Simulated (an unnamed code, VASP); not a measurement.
# GaAs3 in VASP and in the unnamed code

```
Ga As
1.0
     4.68703    0.00000    0.00000
     0.00000    4.68703    0.00000
     0.00000    0.00000    4.68703
Ga As
1 3
Direct
  0.50000 0.50000 0.50000
  0.00000 0.50000 0.50000
  0.50000 0.00000 0.50000
  0.50000 0.50000 0.00000
```

Alike in both runs: task relaxation of cell and atoms; functional PBE; k mesh 4 × 4 × 4; occupations gaussian, width 0.1 eV; no spin polarisation.

```csv
,VASP,unnamed code
version,VASP 6.6.1,unnamed code
potentials or method,"VASP PAW PBE potentials, release 64 (Ga_d, As), cutoff 600 eV","scalar-relativistic, plane waves, PAW"
valence electrons in the cell,28,58
```

VASP gave:

```
gap on the k mesh at the Fermi level, each at its own relaxed structure (eV) : none
relaxed volume (Å³/atom)                                                     : 30.90
relaxed length of the cell vector where the two differ most in proportion (Å)              : 4.981
```

**Question.** Which values does the unnamed code return?

**Answer.** gap on the k mesh at the Fermi level, each at its own relaxed structure (eV): none; relaxed volume (Å³/atom): 30.84; relaxed length of the cell vector where the two differ most in proportion (Å): 4.978.

A gap of «none» marks a metal or a gap that the smearing closes. VASP's potentials hold 28 valence electrons a cell and the unnamed code's 58, so a difference there can come from the potentials and not from the codes.

Noted on VASP's run: the volume moved by over 15 %.

Time and hardware:

|  | VASP | unnamed code |
| --- | --- | --- |
| wall time | not given | 15 s |
| run on | 1 core | 1 thread |
| processor | Intel Xeon 8259CL | Intel Xeon Platinum 8259CL (Skylake/Cascade Lake) |
| launch command | `mpirun -np 1 vasp_std > vasp.out` | `dft run input.yaml --threads 1 --pin off --max-ram 2560MiB --backend cpu --events-out ev --progress --plain --runs-dir out` |

Each time is that of a single run on a shared host, so it is rough. The unnamed code's time covers its whole relaxation, of 5 steps. The unnamed code was a development build. These times show the scale of the cost.
